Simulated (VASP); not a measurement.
# MnB4W (F-43m) in VASP: single point with PBE

Aim: the single point of MnB4W with PBE.

Program: VASP 6.6.1. These are calculated values, not measurements. Logs are shortened: lines on timing, memory, paths and dates and some standing lists are left out, and cuts for length are marked.

### Step 1. The cell of the first run

It takes space group F-43m (No. 216, cubic). The conventional cell has a = 5.796 Å, b = 5.796 Å, c = 5.796 Å, α = 90.00°, β = 90.00°, γ = 90.00°. Within 3.2 Å of Mn (site symmetry -43m) lie 12 B at 2.39 Å and 4 W at 2.51 Å. Within 2.5 Å of B (site symmetry 3m) lie 6 B at 1.92 to 2.18 Å and 3 Mn at 2.39 Å and 3 W at 2.42 Å. W (site symmetry -43m) has 12 B at 2.42 Å and 4 Mn at 2.51 Å within 3.2 Å.

The cell was generated, and may not be a known phase.

### Step 2. Single point, PBE, collinear spin, ferromagnetic start

INCAR reads:

```
ALGO     = Normal         # electronic algorithm
EDIFF    = 1E-6           # SCF threshold, eV
ENCUT    = 500            # plane-wave cutoff, eV
GGA      = PE             # functional
GGA_COMPAT= False        
ISIF     = 2              # what is computed and relaxed
ISMEAR   = 0              # smearing method
ISPIN    = 2              # spin polarisation
LASPH    = True           # aspherical terms in the spheres
LCHARG   = False          # write CHGCAR
LMAXMIX  = 4              # l up to which the mixer works
LORBIT   = 11             # projections on sites
LREAL    = False          # projectors in reciprocal space
LWAVE    = False          # write WAVECAR
MAGMOM   = 4 0 0 0 0 0    # initial moments
NBANDS   = 32             # bands
NELM     = 200            # most SCF steps
PREC     = Accurate       # precision mode
SIGMA    = 0.2            # smearing width, eV
```

KPOINTS reads:

```
k-points
0
Gamma
  5 5 5
```

POSCAR reads:

```
MnB4W
1.0
    0.0000000000      2.8979854786      2.8979854786
    2.8979854786      0.0000000000      2.8979854786
    2.8979854786      2.8979854786      0.0000000000
Mn B W
1 4 1
Direct
    0.0000000000      0.0000000000      0.0000000000
    0.6329410340      0.1011768979      0.6329410340
    0.6329410340      0.6329410340      0.1011768979
    0.6329410340      0.6329410340      0.6329410340
    0.1011768979      0.6329410340      0.6329410340
    0.2500000000      0.2500000000      0.2500000000
```

Potentials or basis: VASP PAW PBE potentials, release 64 (Mn_pv, B, W_sv).

Launch:

```bash
$ cat potpaw_PBE.64/Mn_pv/POTCAR potpaw_PBE.64/B/POTCAR potpaw_PBE.64/W_sv/POTCAR > POTCAR
$ mpirun -np 1 vasp_std > vasp.out
```

OUTCAR:

```text
EDIFF = 1E-6
   ENCUT = 500
   GGA = PE
   ISIF = 2
   ISMEAR = 0
   ISPIN = 2
   LASPH = True
   LORBIT = 11
   LREAL = False
   NELM = 200
   PREC = Accurate

 ion  position               nearest neighbor table
   1  0.000  0.000  0.000-   2 2.39   3 2.39   3 2.39   5 2.39   2 2.39   5 2.39   4 2.39   4 2.39
                             4 2.39   2 2.39   3 2.39   5 2.39   6 2.51   6 2.51   6 2.51   6 2.51
   2  0.633  0.101  0.633-   3 1.92   4 1.92   5 1.92   1 2.39   1 2.39   1 2.39   6 2.42   6 2.42
                             6 2.42
   3  0.633  0.633  0.101-   2 1.92   4 1.92   5 1.92   1 2.39   1 2.39   1 2.39   6 2.42   6 2.42
                             6 2.42
   4  0.633  0.633  0.633-   2 1.92   3 1.92   5 1.92   1 2.39   1 2.39   1 2.39   6 2.42   6 2.42
                             6 2.42
   5  0.101  0.633  0.633-   2 1.92   3 1.92   4 1.92   1 2.39   1 2.39   1 2.39   6 2.42   6 2.42
                             6 2.42
   6  0.250  0.250  0.250-   2 2.42   3 2.42   5 2.42   4 2.42   4 2.42   4 2.42   3 2.42   2 2.42
                             5 2.42   2 2.42   3 2.42   5 2.42   1 2.51   1 2.51   1 2.51   1 2.51

  LATTYP: Found a face centered cubic cell.
 ALAT       =     5.7959709572

  Lattice vectors:

 A1 = (   0.0000000000,   2.8979854786,   2.8979854786)
 A2 = (   2.8979854786,   0.0000000000,   2.8979854786)
 A3 = (   2.8979854786,   2.8979854786,   0.0000000000)

Analysis of symmetry for initial positions (statically):
=====================================================================
 Subroutine PRICEL returns:
 Original cell was already a primitive cell.

 Routine SETGRP: Setting up the symmetry group for a
 face centered cubic supercell.

 Subroutine GETGRP returns: Found 24 space group operations
 (whereof 24 operations were pure point group operations)
 out of a pool of 48 trial point group operations.

The static configuration has the point symmetry T_d .

Analysis of symmetry for dynamics (positions and initial velocities):
=====================================================================
 Subroutine PRICEL returns:
 Original cell was already a primitive cell.

 Routine SETGRP: Setting up the symmetry group for a
 face centered cubic supercell.

 Subroutine GETGRP returns: Found 24 space group operations
 (whereof 24 operations were pure point group operations)
 out of a pool of 48 trial point group operations.

The dynamic configuration has the point symmetry T_d .

Analysis of structural, dynamic, and magnetic symmetry:
=====================================================================
 Subroutine PRICEL returns:
 Original cell was already a primitive cell.

 Routine SETGRP: Setting up the symmetry group for a
 face centered cubic supercell.

 Subroutine GETGRP returns: Found 24 space group operations
 (whereof 24 operations were pure point group operations)
 out of a pool of 48 trial point group operations.

The overall configuration has the point symmetry T_d .

 Subroutine INISYM returns: Found 24 space group operations
 (whereof 24 operations are pure point group operations),
 and found     1 'primitive' translations

----------------------------------------------------------------------------------------

                                     Primitive cell

  volume of cell :      48.6764

  direct lattice vectors                    reciprocal lattice vectors
     0.000000000  2.897985479  2.897985479    -0.172533646  0.172533646  0.172533646
     2.897985479  0.000000000  2.897985479     0.172533646 -0.172533646  0.172533646
     2.897985479  2.897985479  0.000000000     0.172533646  0.172533646 -0.172533646

  length of vectors
     4.098370367  4.098370367  4.098370367     0.298837040  0.298837040  0.298837040

  position of ions in fractional coordinates (direct lattice)
     0.000000000  0.000000000  0.000000000
     0.632941034  0.101176898  0.632941034
     0.632941034  0.632941034  0.101176898
     0.632941034  0.632941034  0.632941034
     0.101176898  0.632941034  0.632941034
     0.250000000  0.250000000  0.250000000

  ion indices of the primitive-cell ions
   primitive index   ion index
                 1           1
                 2           2
[... 41 lines left out ...]
 -0.400000  0.400000  0.000000     12.000000
 -0.400000  0.400000  0.200000     24.000000
   k-points           NKPTS =     10   k-points in BZ     NKDIM =     10   number of bands    NBANDS=     32
   number of dos      NEDOS =    301   number of ions     NIONS =      6
   total plane-waves  NPLWV =  27000
   dimension x,y,z NGX =    30 NGY =   30 NGZ =   30
   dimension x,y,z NGXF=    60 NGYF=   60 NGZF=   60
   ions per type =               1   4   1
   NGX,Y,Z   is equivalent  to a cutoff of  12.17, 12.17, 12.17 a.u.
   NGXF,Y,Z  is equivalent  to a cutoff of  24.34, 24.34, 24.34 a.u.
 SYSTEM =  unknown system
   PREC   = accura    normal or accurate (medium, high low for compatibility)
   ISTART =      0    job   : 0-new  1-cont  2-samecut
   ICHARG =      2    charge: 1-file 2-atom 10-const
   ISPIN  =      2    spin polarized calculation?
   LNONCOLLINEAR =      F non collinear calculations
   LSORBIT =      F    spin-orbit coupling
   LASPH  =      T    aspherical Exc in radial PAW
   ENCUT  =  500.0 eV  36.75 Ry    6.06 a.u.   7.47  7.47  7.47*2*pi/ulx,y,z
   NELM   =    200;   NELMIN=  2; NELMDL= -5     # of ELM steps
   EDIFF  = 0.1E-05   stopping-criterion for ELM
   LREAL  =      F    real-space projection
   EDIFFG = 0.1E-04   stopping-criterion for IOM
   NSW    =      0    number of steps for IOM
   IBRION =     -1    ionic relax: 0-MD 1-quasi-New 2-CG
   NFREE  =      0    steps in history (QN), initial steepest desc. (CG)
   ISIF   =      2    stress and relaxation
   ISYM   =      2    0-nonsym 1-usesym 2-fastsym
   POTIM  = 0.5000    time-step for ionic-motion
   TEBEG  =    0.0;   TEEND  =   0.0 temperature during run
   PSTRESS=    0.0 pullay stress
   NELECT =      39.0000    total number of electrons
   NUPDOWN=      -1.0000    fix difference up-down
   EMIN   =  10.00;   EMAX   =-10.00  energy-range for DOS
   EFERMI =   0.00;   METHOD = LEGACY
   ISMEAR =     0;   SIGMA  =   0.20  broadening in eV -4-tet -1-fermi 0-gaus
   EFERMI_NEDOS =   21; number of points for ismear=-14 and -15
   IALGO  =     38    algorithm
   IMIX   =      4    mixing-type and parameters
     AMIX     =   0.40;   BMIX     =  1.00
     AMIX_MAG =   1.60;   BMIX_MAG =  1.00
  volume/ion in A,a.u.               =       8.11        54.75
  Fermi-wavevector in a.u.,A,eV,Ry     =   1.520513  2.873353 31.456126  2.311960
  Thomas-Fermi vector in A             =   2.629353
   LORBIT       =     11    0 simple, 1 ext, 2 COOP (PROOUT), +10 PAW based schemes
   GGA     = PE    functional components
   LHFCALC =     F    Hartree Fock is set to
   AEXX    =    0.0000 exact exchange contribution
   IVDW    =     0    specifies the selected vdW correction
   LEPSILON=     F    determine dielectric tensor
   LRPA    =     F    only Hartree local field effects (RPA)
 spin polarized calculation
 Gauss-broadening in eV      SIGMA  =   0.20
  energy-cutoff  :      500.00
  volume of cell :       48.68
 maximum number of plane-waves:      1251
 NGX is ok and might be reduce to    30
   NGX = 15   NGY = 15   NGZ = 15

 number of electron      39.0000012 magnetization       1.3062819

 Free energy of the ion-electron system (eV)
  ---------------------------------------------------
  ext. energy  EPLUGINS =         0.00000000
  ---------------------------------------------------
  free energy    TOTEN  =       -46.62156936 eV

  energy without entropy =      -46.56560366  energy(sigma->0) =      -46.59358651

 E-fermi :  11.5562     XC(G=0): -13.5792

 val. band max:       11.4783646922   @ k =   0.4000   0.2000   0.0000
 cond. band min:      11.5661933815   @ k =   0.4000   0.4000   0.0000
 fundamental gap:      0.0878286893
 Fermi energy:        11.5562293149

 spin component 1

 k-point     1 :       0.0000    0.0000    0.0000
  band No.  band energies     occupation
      1     -62.5566      1.00000
      2     -37.4323      1.00000
      3     -37.4323      1.00000
      4     -37.4323      1.00000
      5     -26.9536      1.00000
      6     -26.9536      1.00000
[... 329 lines left out ...]
     30      18.9128      0.00000
     31      21.0031      0.00000
 Fermi energy:        11.5562293149

 spin component 2

 k-point     1 :       0.0000    0.0000    0.0000
  band No.  band energies     occupation
      1     -62.5184      1.00000
      2     -36.1773      1.00000
      3     -36.1773      1.00000
      4     -36.1773      1.00000
      5     -26.9022      1.00000
      6     -26.9022      1.00000
[... 329 lines left out ...]
     30      18.9827      0.00000
     31      21.1459      0.00000
 [bands above 31 left out]

------------------------ aborting loop because EDIFF is reached ----------------------------------------

  FORCE on cell =-STRESS in cart. coord.  units (eV):
  Direction    XX          YY          ZZ          XY          YZ          ZX
  --------------------------------------------------------------------------------------
  -------------------------------------------------------------------------------------
  Total        0.0390577      0.0390577      0.0390577      0.0000000      0.0000000      0.0000000
  in kB        1.2855775      1.2855775      1.2855775      0.0000000      0.0000000      0.0000000
  external PRESSURE =       1.2855775 kB  Pullay stress =       0.0000000 kB

 VOLUME and BASIS-vectors are now :
 -----------------------------------------------------------------------------
  energy-cutoff  :      500.00
  volume of cell :       48.68
      direct lattice vectors                 reciprocal lattice vectors
     0.000000000  2.897985479  2.897985479    -0.172533646  0.172533646  0.172533646
     2.897985479  0.000000000  2.897985479     0.172533646 -0.172533646  0.172533646
     2.897985479  2.897985479  0.000000000     0.172533646  0.172533646 -0.172533646

 POSITION                                       TOTAL-FORCE (eV/Angst)
 -----------------------------------------------------------------------------------
      0.00000      0.00000      0.00000        -0.000000     -0.000000     -0.000000
      2.12746      3.66851      2.12746        -0.008055      0.008055     -0.008055
      2.12746      2.12746      3.66851        -0.008055     -0.008055      0.008055
      3.66851      3.66851      3.66851         0.008055      0.008055      0.008055
      3.66851      2.12746      2.12746         0.008055     -0.008055     -0.008055
      1.44899      1.44899      1.44899        -0.000000     -0.000000     -0.000000
 -----------------------------------------------------------------------------------
    total drift:                                0.000001      0.000001      0.000002

  FREE ENERGIE OF THE ION-ELECTRON SYSTEM (eV)
  ---------------------------------------------------
  free  energy   TOTEN  =       -46.6215693639 eV

  energy  without entropy=      -46.5656036617  energy(sigma->0) =      -46.59358651

 total charge

# of ion       s       p       d       tot
------------------------------------------
    1        0.319   6.377   5.399  12.095
    2        0.614   1.149   0.000   1.762
    3        0.614   1.149   0.000   1.762
    4        0.614   1.149   0.000   1.762
    5        0.614   1.149   0.000   1.762
    6        2.335   6.383   3.696  12.414
--------------------------------------------------
tot          5.108  17.355   9.095  31.558

 magnetization (x)

# of ion       s       p       d       tot
------------------------------------------
    1        0.007   0.007   1.156   1.171
    2        0.000   0.000   0.000   0.000
    3        0.000   0.000   0.000   0.000
    4        0.000   0.000   0.000   0.000
    5        0.000   0.000   0.000   0.000
    6        0.004   0.004   0.076   0.084
--------------------------------------------------
tot          0.011   0.012   1.233   1.255
```

It took 69 s on 1 thread of Intel Xeon (Emerald Rapids), shared host; peak memory 0.2 GiB.

Results:

```
Free energy                                           : -46.6216 eV
Pressure                                              : 0.1 GPa
Largest force                                         : 0.014 eV/Å
Net moment                                            : 1.31 μB per cell
Site moments                                          : Mn +1.17; B +0.00; W +0.08 μB
Valence electrons inside the program's atomic spheres : Mn 12.10; B 1.76; W 12.41
```

Forces in eV/Å, atoms in the order of the input:
```
Mn   0.000  0.000  0.000
B   -0.008  0.008 -0.008
B   -0.008 -0.008  0.008
B    0.008  0.008  0.008
B    0.008 -0.008 -0.008
W    0.000  0.000  0.000
```

Caveat: the k points lie up to 0.38 Å⁻¹ apart; spin-orbit coupling is left out, which moves the levels of the heavy elements; a cell with one magnetic atom can't hold antiferromagnetic order, which such compounds often take.
